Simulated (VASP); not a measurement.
A run of VASP 6.6.1 is set up as follows.

File INCAR:

```
SYSTEM = InSb
ALGO = Normal ; DIPOL = 0.5 0.5 0.500
EDIFF = 1E-6 ; ENCUT = 400
GGA = PE ; GGA_COMPAT = .FALSE.
IDIPOL = 3 ; ISIF = 2
ISMEAR = 0 ; IVDW = 12
LASPH = .TRUE. ; LCHARG = .FALSE.
LDIPOL = .TRUE. ; LREAL = .FALSE.
LWAVE = .FALSE. ; NBANDS = 16
NELM = 120 ; NELMDL = -8
PREC = Accurate ; SIGMA = 0.02
```

File KPOINTS:

```
k-points
0
G
  9 9 1
  0 0 0
```

Contents of POSCAR:

```
InSb
1.0
    4.5790000000      0.0000000000      0.0000000000
   -2.2895000000      3.9655303239      0.0000000000
    0.0000000000      0.0000000000     28.0000000000
In Sb
1 1
Direct
    0.3333333333      0.6666666667      0.5207500000
    0.6666666667      0.3333333333      0.4792500000
```

Potentials or basis: VASP PAW PBE potentials, release 64 (In_d, Sb).

The run is started by

```sh
$ cat potpaw_PBE.64/In_d/POTCAR potpaw_PBE.64/Sb/POTCAR > POTCAR
$ mpirun -np 1 vasp_std > vasp.out
```

(1) Estimate the band gap on the k mesh.

(2) Estimate the largest force.

(3) Predict the dispersion energy per atom.

Answers

(1) 0.27 eV (least direct gap 0.81 eV).

(2) 1.039 eV/Å.

(3) -0.145 eV.

Caveat: semilocal functionals underestimate gaps, and a narrow one can read as zero; spin-orbit coupling is left out, which moves the levels of the heavy elements.

Timing: the PBE+D3(BJ) single point behind this (2 atoms in its input) needed 2.9 min of wall time on one MPI rank of Intel Xeon 8481C. The host was shared with other jobs, which can slow a run.
